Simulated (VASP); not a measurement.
# CoO in VASP: notebook

CoO is run at these levels: PBE; tasks: single point.

Everything below comes from runs of VASP 6.6.1. Logs are shortened: lines on timing, memory, paths and dates and some standing lists are left out, and cuts for length are marked.

## Step 1: The cell of the first run

The cell holds a wire or tube with vacuum around it, 2 atoms: a = 9.900 Å, b = 9.300 Å, c = 3.430 Å, α = 90.00°, β = 90.00°, γ = 90.00°.

## Step 2: Single point, PBE, collinear spin, ferromagnetic start

INCAR

```
SYSTEM = CoO
PREC = Accurate ; ENCUT = 520
EDIFF = 1E-6 ; ISMEAR = 0
SIGMA = 0.05 ; LREAL = .False.
LASPH = .True. ; NELM = 200
ALGO = Normal ; ISIF = 2
LWAVE = .False. ; LCHARG = .False.
ISPIN = 2 ; MAGMOM = 2.74 0.5
LORBIT = 11 ; LMAXMIX = 4
GGA = PE ; NBANDS = 22
GGA_COMPAT = .False.
```

KPOINTS

```
regular mesh
0
Gamma
  1 1 19
  0 0 0
```

POSCAR

```
CoO
1.0
    9.9000000000      0.0000000000      0.0000000000
    0.0000000000      9.3000000000      0.0000000000
    0.0000000000      0.0000000000      3.4296688644
Co O
1 1
Direct
    0.4874293511      0.5000000000      0.0000000000
    0.5125706489      0.5000000000      0.5000000000
```

Potentials or basis: VASP PAW PBE potentials, release 64 (Co_sv, O).

Run with:

```console
cat potpaw_PBE.64/Co_sv/POTCAR potpaw_PBE.64/O/POTCAR > POTCAR
mpirun -np 1 vasp_std > vasp.out
```

OUTCAR:

```text
SYSTEM = CoO
   PREC = Accurate
   ENCUT = 520
   EDIFF = 1E-6
   ISMEAR = 0
   LREAL = .False.
   LASPH = .True.
   NELM = 200
   ISIF = 2
   ISPIN = 2
   LORBIT = 11
   GGA = PE

 ion  position               nearest neighbor table
   1  0.487  0.500  0.000-   2 1.73   2 1.73
   2  0.513  0.500  0.500-   1 1.73   1 1.73

  LATTYP: Found a simple orthorhombic cell.
 ALAT       =     3.4296688644
 B/A-ratio  =     2.7116320460
 C/A-ratio  =     2.8865760490

  Lattice vectors:

 A1 = (   0.0000000000,   0.0000000000,  -3.4296688644)
 A2 = (   0.0000000000,   9.3000000000,   0.0000000000)
 A3 = (   9.9000000000,   0.0000000000,   0.0000000000)

Analysis of symmetry for initial positions (statically):
=====================================================================
 Subroutine PRICEL returns:
 Original cell was already a primitive cell.

 Routine SETGRP: Setting up the symmetry group for a
 simple orthorhombic supercell.

 Subroutine GETGRP returns: Found  4 space group operations
 (whereof  4 operations were pure point group operations)
 out of a pool of  8 trial point group operations.

The static configuration has the point symmetry C_2v.

Analysis of symmetry for dynamics (positions and initial velocities):
=====================================================================
 Subroutine PRICEL returns:
 Original cell was already a primitive cell.

 Routine SETGRP: Setting up the symmetry group for a
 simple orthorhombic supercell.

 Subroutine GETGRP returns: Found  4 space group operations
 (whereof  4 operations were pure point group operations)
 out of a pool of  8 trial point group operations.

The dynamic configuration has the point symmetry C_2v.

Analysis of structural, dynamic, and magnetic symmetry:
=====================================================================
 Subroutine PRICEL returns:
 Original cell was already a primitive cell.

 Routine SETGRP: Setting up the symmetry group for a
 simple orthorhombic supercell.

 Subroutine GETGRP returns: Found  4 space group operations
 (whereof  4 operations were pure point group operations)
 out of a pool of  8 trial point group operations.

The overall configuration has the point symmetry C_2v.

 Subroutine INISYM returns: Found  4 space group operations
 (whereof  4 operations are pure point group operations),
 and found     1 'primitive' translations

----------------------------------------------------------------------------------------

                                     Primitive cell

  volume of cell :     315.7696

  direct lattice vectors                    reciprocal lattice vectors
     9.900000000  0.000000000  0.000000000     0.101010101  0.000000000  0.000000000
     0.000000000  9.300000000  0.000000000     0.000000000  0.107526882  0.000000000
     0.000000000  0.000000000  3.429668864     0.000000000  0.000000000  0.291573338

  length of vectors
     9.900000000  9.300000000  3.429668864     0.101010101  0.107526882  0.291573338

  position of ions in fractional coordinates (direct lattice)
     0.487429351  0.500000000  0.000000000
     0.512570649  0.500000000  0.500000000

  ion indices of the primitive-cell ions
   primitive index   ion index
                 1           1
                 2           2

----------------------------------------------------------------------------------------

 KPOINTS: regular mesh

Automatic generation of k-mesh.
 Grid dimensions read from file:
 generate k-points for:    1    1   19

 Generating k-lattice:

  Cartesian coordinates                     Fractional coordinates (reciprocal lattice)
     0.101010101  0.000000000  0.000000000     1.000000000  0.000000000  0.000000000
     0.000000000  0.107526882  0.000000000     0.000000000  1.000000000  0.000000000
     0.000000000  0.000000000  0.015345965     0.000000000  0.000000000  0.052631579

  Length of vectors
     0.101010101  0.107526882  0.015345965

  Shift w.r.t. Gamma in fractional coordinates (k-lattice)
     0.000000000  0.000000000  0.000000000

 Subroutine IBZKPT returns following result:
 ===========================================

 Found     10 irreducible k-points:

 Following reciprocal coordinates:
            Coordinates               Weight
  0.000000  0.000000  0.000000      1.000000
  0.000000  0.000000  0.052632      2.000000
  0.000000  0.000000  0.105263      2.000000
  0.000000  0.000000  0.157895      2.000000
  0.000000  0.000000  0.210526      2.000000
  0.000000  0.000000  0.263158      2.000000
  0.000000  0.000000  0.315789      2.000000
  0.000000  0.000000  0.368421      2.000000
  0.000000  0.000000  0.421053      2.000000
  0.000000  0.000000  0.473684      2.000000
   k-points           NKPTS =     10   k-points in BZ     NKDIM =     10   number of bands    NBANDS=     22
   number of dos      NEDOS =    301   number of ions     NIONS =      2
   total plane-waves  NPLWV = 156800
   dimension x,y,z NGX =    80 NGY =   70 NGZ =   28
   dimension x,y,z NGXF=   160 NGYF=  140 NGZF=   56
   ions per type =               1   1
   NGX,Y,Z   is equivalent  to a cutoff of  13.43, 12.51, 13.57 a.u.
   NGXF,Y,Z  is equivalent  to a cutoff of  26.87, 25.03, 27.14 a.u.
 SYSTEM =  CoO
   PREC   = accura    normal or accurate (medium, high low for compatibility)
   ISTART =      0    job   : 0-new  1-cont  2-samecut
   ICHARG =      2    charge: 1-file 2-atom 10-const
   ISPIN  =      2    spin polarized calculation?
   LNONCOLLINEAR =      F non collinear calculations
   LSORBIT =      F    spin-orbit coupling
   LASPH  =      T    aspherical Exc in radial PAW
   ENCUT  =  520.0 eV  38.22 Ry    6.18 a.u.  18.41 17.29  6.38*2*pi/ulx,y,z
   NELM   =    200;   NELMIN=  2; NELMDL= -5     # of ELM steps
   EDIFF  = 0.1E-05   stopping-criterion for ELM
   LREAL  =      F    real-space projection
   EDIFFG = 0.1E-04   stopping-criterion for IOM
   NSW    =      0    number of steps for IOM
   IBRION =     -1    ionic relax: 0-MD 1-quasi-New 2-CG
   NFREE  =      0    steps in history (QN), initial steepest desc. (CG)
   ISIF   =      2    stress and relaxation
   ISYM   =      2    0-nonsym 1-usesym 2-fastsym
   POTIM  = 0.5000    time-step for ionic-motion
   TEBEG  =    0.0;   TEEND  =   0.0 temperature during run
   PSTRESS=    0.0 pullay stress
[... 16 lines left out ...]
   AEXX    =    0.0000 exact exchange contribution
   IVDW    =     0    specifies the selected vdW correction
   LEPSILON=     F    determine dielectric tensor
   LRPA    =     F    only Hartree local field effects (RPA)
 spin polarized calculation
 Gauss-broadening in eV      SIGMA  =   0.05
  energy-cutoff  :      520.00
  volume of cell :      315.77
 maximum number of plane-waves:      8551
 NGX is ok and might be reduce to    80

 number of electron      23.0000026 magnetization       3.0000081

 Free energy of the ion-electron system (eV)
  ---------------------------------------------------
  ext. energy  EPLUGINS =         0.00000000
  ---------------------------------------------------
  free energy    TOTEN  =       -12.01372577 eV

  energy without entropy =      -12.01202804  energy(sigma->0) =      -12.01287690

 E-fermi :  -4.1392     XC(G=0):  -1.8993

 val. band max:       -4.2475080308   @ k =   0.0000   0.0000   0.3158
 cond. band min:      -4.1373819172   @ k =   0.0000   0.0000   0.3684
 fundamental gap:      0.1101261136
 Fermi energy:        -4.1392223494

 spin component 1

 k-point     1 :       0.0000    0.0000    0.0000
  band No.  band energies     occupation
      1    -101.1175      1.00000
      2     -64.5129      1.00000
      3     -64.3643      1.00000
      4     -64.2045      1.00000
      5     -22.7444      1.00000
      6      -8.8667      1.00000
[... 14 lines left out ...]
     21       2.8961      0.00000
     22       3.1515      0.00000

 k-point     2 :       0.0000    0.0000    0.0526
  band No.  band energies     occupation
      1    -101.1175      1.00000
      2     -64.5130      1.00000
      3     -64.3643      1.00000
      4     -64.2045      1.00000
      5     -22.7273      1.00000
      6      -9.0129      1.00000
[... 14 lines left out ...]
     21       2.9264      0.00000
     22       3.1907      0.00000

 k-point     3 :       0.0000    0.0000    0.1053
  band No.  band energies     occupation
      1    -101.1175      1.00000
      2     -64.5135      1.00000
      3     -64.3643      1.00000
      4     -64.2045      1.00000
      5     -22.6774      1.00000
      6      -9.3321      1.00000
[... 14 lines left out ...]
     21       3.0169      0.00000
     22       3.3082      0.00000
[... 126 lines left out ...]
 k-point     9 :       0.0000    0.0000    0.4211
  band No.  band energies     occupation
      1    -101.1174      1.00000
      2     -64.5179      1.00000
      3     -64.3638      1.00000
      4     -64.2041      1.00000
      5     -22.0877      1.00000
      6     -11.3952      1.00000
[... 14 lines left out ...]
     21       4.3060      0.00000
     22       4.7824      0.00000

 k-point    10 :       0.0000    0.0000    0.4737
  band No.  band energies     occupation
      1    -101.1174      1.00000
      2     -64.5182      1.00000
      3     -64.3639      1.00000
      4     -64.2041      1.00000
      5     -22.0456      1.00000
      6     -11.5118      1.00000
[... 14 lines left out ...]
     21       4.3653      0.00000
     22       4.9104      0.00000
 Fermi energy:        -4.1392223494

 spin component 2

 k-point     1 :       0.0000    0.0000    0.0000
  band No.  band energies     occupation
      1     -98.2730      1.00000
      2     -61.7257      1.00000
      3     -61.5443      1.00000
      4     -61.4756      1.00000
      5     -22.1161      1.00000
      6      -8.0326      1.00000
[... 14 lines left out ...]
     21       2.9248      0.00000
     22       3.1853      0.00000

 k-point     2 :       0.0000    0.0000    0.0526
  band No.  band energies     occupation
      1     -98.2730      1.00000
      2     -61.7259      1.00000
      3     -61.5444      1.00000
      4     -61.4757      1.00000
      5     -22.0988      1.00000
      6      -8.1615      1.00000
[... 14 lines left out ...]
     21       2.9557      0.00000
     22       3.2267      0.00000

 k-point     3 :       0.0000    0.0000    0.1053
  band No.  band energies     occupation
      1     -98.2730      1.00000
      2     -61.7265      1.00000
      3     -61.5443      1.00000
      4     -61.4756      1.00000
      5     -22.0482      1.00000
      6      -8.4711      1.00000
[... 14 lines left out ...]
     21       3.0480      0.00000
     22       3.3507      0.00000
[... 126 lines left out ...]
 k-point     9 :       0.0000    0.0000    0.4211
  band No.  band energies     occupation
      1     -98.2728      1.00000
      2     -61.7324      1.00000
      3     -61.5438      1.00000
      4     -61.4751      1.00000
      5     -21.4505      1.00000
      6     -10.6542      1.00000
[... 14 lines left out ...]
     21       4.3833      0.00000
     22       4.8033      0.00000

 k-point    10 :       0.0000    0.0000    0.4737
  band No.  band energies     occupation
      1     -98.2728      1.00000
      2     -61.7327      1.00000
      3     -61.5438      1.00000
      4     -61.4751      1.00000
      5     -21.4078      1.00000
      6     -10.7750      1.00000
[... 14 lines left out ...]
     21       4.4609      0.00000
     22       4.9128      0.00000

------------------------ aborting loop because EDIFF is reached ----------------------------------------

  FORCE on cell =-STRESS in cart. coord.  units (eV):
  Direction    XX          YY          ZZ          XY          YZ          ZX
  --------------------------------------------------------------------------------------
  -------------------------------------------------------------------------------------
  Total       -0.2600170     -0.2587330     -0.2716932      0.0000000      0.0000000      0.0000000
  in kB       -1.3192951     -1.3127806     -1.3785390      0.0000000      0.0000000      0.0000000
  external PRESSURE =      -1.3368715 kB  Pullay stress =       0.0000000 kB

 VOLUME and BASIS-vectors are now :
 -----------------------------------------------------------------------------
  energy-cutoff  :      520.00
  volume of cell :      315.77
      direct lattice vectors                 reciprocal lattice vectors
     9.900000000  0.000000000  0.000000000     0.101010101  0.000000000  0.000000000
     0.000000000  9.300000000  0.000000000     0.000000000  0.107526882  0.000000000
     0.000000000  0.000000000  3.429668864     0.000000000  0.000000000  0.291573338

 POSITION                                       TOTAL-FORCE (eV/Angst)
 -----------------------------------------------------------------------------------
      4.82555      4.65000      0.00000         0.017969      0.000000      0.000000
      5.07445      4.65000      1.71483        -0.017969      0.000000      0.000000
 -----------------------------------------------------------------------------------
    total drift:                               -0.000046     -0.000000     -0.000001

  FREE ENERGIE OF THE ION-ELECTRON SYSTEM (eV)
  ---------------------------------------------------
  free  energy   TOTEN  =       -12.0137257718 eV

  energy  without entropy=      -12.0120280360  energy(sigma->0) =      -12.01287690

 total charge

# of ion       s       p       d       tot
------------------------------------------
    1        2.237   6.089   6.594  14.920
    2        1.561   3.441   0.000   5.002
--------------------------------------------------
tot          3.798   9.530   6.594  19.922

 magnetization (x)

# of ion       s       p       d       tot
------------------------------------------
    1        0.056   0.013   2.285   2.355
    2        0.006   0.321   0.000   0.326
--------------------------------------------------
tot          0.062   0.334   2.285   2.681
```

It took 5.1 min on 1 thread of AMD EPYC 7R43 (Zen 3), shared host; peak memory 0.56 GiB.

Results:

| Item | Value |
| --- | --- |
| Free energy | -12.0137 eV |
| Largest force | 0.018 eV/Å |
| Band gap on the k mesh | zero (filled and empty bands overlap) |
| Net moment | 3.00 μB per cell |
| Site moments | Co +2.35; O +0.33 μB |
| Valence electrons inside the program's atomic spheres | Co 14.92; O 5.00 |

Forces in eV/Å, atoms in the order of the input:
```
Co   0.018  0.000  0.000
O   -0.018  0.000  0.000
```

Caveat: semilocal functionals often make such compounds metallic where correlation or magnetic order opens a gap, which also shifts bond lengths. With open d or f shells a metallic result of PBE can be an artefact of self-interaction; +U or a hybrid may open a gap.

## Step 3: Single point, PBE, collinear spin, ferromagnetic start

This run uses another cell than the first one.

INCAR

```
ALGO = Normal
EDIFF = 1E-6
ENCUT = 520
GGA = PE
GGA_COMPAT = False
ISIF = 2
ISMEAR = 0
ISPIN = 2
LASPH = True
LCHARG = False
LMAXMIX = 4
LORBIT = 11
LREAL = False
LWAVE = False
MAGMOM = 2.74 0.5
NBANDS = 22
NELM = 200
PREC = Accurate
SIGMA = 0.05
```

KPOINTS

```
k-points
0
Gamma
  1 1 32
```

POSCAR

```
CoO
1.0
   10.7000000000      0.0000000000      0.0000000000
    0.0000000000      9.3000000000      0.0000000000
    0.0000000000      0.0000000000      3.4316128555
Co O
1 1
Direct
    0.4886795429      0.5000000000      0.0000000000
    0.5113204571      0.5000000000      0.5000000000
```

Potentials or basis: VASP PAW PBE potentials, release 64 (Co_sv, O).

Run with:

```console
cat potpaw_PBE.64/Co_sv/POTCAR potpaw_PBE.64/O/POTCAR > POTCAR
mpirun -np 1 vasp_std > vasp.out
```

Wall time 6.5 min (1 thread of Intel Xeon Platinum 8259CL at 2.50GHz (Skylake/Cascade Lake), shared host); peak memory 0.64 GiB.

It converged, with:

```
Free energy                                           : -12.0125 eV
Largest force                                         : 0.012 eV/Å
Band gap on the k mesh                                : zero (filled and empty bands overlap)
Net moment                                            : 3.00 μB per cell
Site moments                                          : Co +2.35; O +0.33 μB
Valence electrons inside the program's atomic spheres : Co 14.92; O 5.00
```

Forces on the atoms (eV/Å):
```
Co   0.012  0.000  0.000
O   -0.012  0.000  0.000
```

Levels at points of the mesh, in eV from the Fermi level:
Spin up:
| k point | band 10 | band 11 | band 12 | band 13 | band 14 | band 15 | band 16 | band 17 |
| --- | --- | --- | --- | --- | --- | --- | --- | --- |
| (0.00, 0.00, 0.00) | -2.98 | -2.19 | -2.17 | -1.85 | 2.87 | 4.61 | 4.65 | 5.14 |
| (0.00, 0.00, 0.50) | -2.24 | -1.25 | -0.45 | -0.14 | 5.17 | 5.52 | 6.71 | 6.92 |
Spin down:
```
           k point  band 8  band 9  band 10  band 11  band 12  band 13
(0.00, 0.00, 0.00)   -2.54   -0.89    -0.50    -0.33     0.24     0.37
(0.00, 0.00, 0.50)   -3.46   -0.90     0.12     0.43     1.87     1.88
```

Caveat: semilocal functionals often make such compounds metallic where correlation or magnetic order opens a gap, which also shifts bond lengths.

## Step 4: Single point, PBE, collinear spin, ferromagnetic start

This run uses another cell than the first one.

INCAR

```
SYSTEM = CoO
PREC     = Accurate       ! precision mode
ENCUT    = 520            ! plane-wave cutoff, eV
EDIFF    = 1E-6           ! SCF threshold, eV
ISMEAR   = 0              ! smearing method
SIGMA    = 0.05           ! smearing width, eV
LREAL    = .False.        ! projectors in reciprocal space
LASPH    = .True.         ! aspherical terms in the spheres
NELM     = 200            ! most SCF steps
ALGO     = Normal         ! electronic algorithm
ISIF     = 2              ! what is computed and relaxed
LWAVE    = .False.        ! write WAVECAR
LCHARG   = .False.        ! write CHGCAR
ISPIN    = 2              ! spin polarisation
MAGMOM   = 2.74 0.5       ! initial moments
LORBIT   = 11             ! projections on sites
LMAXMIX  = 4              ! l up to which the mixer works
GGA      = PE             ! functional
NBANDS   = 22             ! bands
GGA_COMPAT= .False.
```

KPOINTS

```
regular mesh
0
Gamma
  1 1 17
  0 0 0
```

POSCAR

```
CoO
1.0
    9.0000000000      0.0000000000      0.0000000000
    0.0000000000      9.3000000000      0.0000000000
    0.0000000000      0.0000000000      3.8234818093
Co O
1 1
Direct
    0.5000000000      0.5000000000      0.0000000000
    0.5000000000      0.5000000000      0.4650000000
```

Run with:

```console
cat potpaw_PBE.64/Co_sv/POTCAR potpaw_PBE.64/O/POTCAR > POTCAR
mpirun -np 1 vasp_std > vasp.out
```

Run time: 7.9 min. Hardware: 1 thread of AMD EPYC 7R43 (Zen 3), shared host; peak memory 0.52 GiB.

Results (log left out):

- Free energy: -11.1742 eV
- Largest force: 0.569 eV/Å
- Band gap on the k mesh: zero (filled and empty bands overlap)
- Net moment: 3.00 μB per cell
- Site moments: Co +2.34; O +0.36 μB
- Valence electrons inside the program's atomic spheres: Co 14.86; O 4.90

Forces in eV/Å, atoms in the order of the input:
```
Co   0.000  0.000 -0.569
O    0.000  0.000  0.569
```

Levels at points of the mesh, in eV from the Fermi level:
Spin up:
```
           k point  band 11  band 12  band 13  band 14  band 15  band 16
(0.00, 0.00, 0.00)    -2.05    -2.01    -2.01     2.24     4.86     4.91
```
Spin down:
| k point | band 7 | band 8 | band 9 | band 10 | band 11 | band 12 | band 13 | band 14 | band 15 | band 16 |
| --- | --- | --- | --- | --- | --- | --- | --- | --- | --- | --- |
| (0.00, 0.00, 0.00) | -1.71 | -1.71 | -0.36 | -0.04 | -0.04 | 0.21 | 0.21 | 2.92 | 5.09 | 5.15 |

Caveat: semilocal functionals often make such compounds metallic where correlation or magnetic order opens a gap, which also shifts bond lengths.

## Step 5: The runs side by side

```csv
cell,k mesh,gap on the mesh (eV),moment (μB),largest force (eV/Å)
"a = 9.900, b = 9.300, c = 3.430 Å, 2 atoms, atomic positions A",1 × 1 × 19,none,3.00,0.02
"a = 10.700, b = 9.300, c = 3.432 Å, 2 atoms, atomic positions B",1 × 1 × 32,none,3.00,0.01
"a = 9.000, b = 9.300, c = 3.823 Å, 2 atoms, atomic positions C",1 × 1 × 17,none,3.00,0.57
```

Alike in all rows: task single point; level PBE; potentials or basis VASP PAW PBE potentials, release 64 (Co_sv, O); spin collinear, ferromagnetic start; cutoff (eV) 520; smearing gaussian 0.05 eV.

Caveats: semilocal functionals often make such compounds metallic where correlation or magnetic order opens a gap, which also shifts bond lengths.

Total energies depend on the potentials used, so only differences within one code and one set of settings carry meaning.

The gap in the log of VASP goes by the Fermi energy; the results here count the filled bands.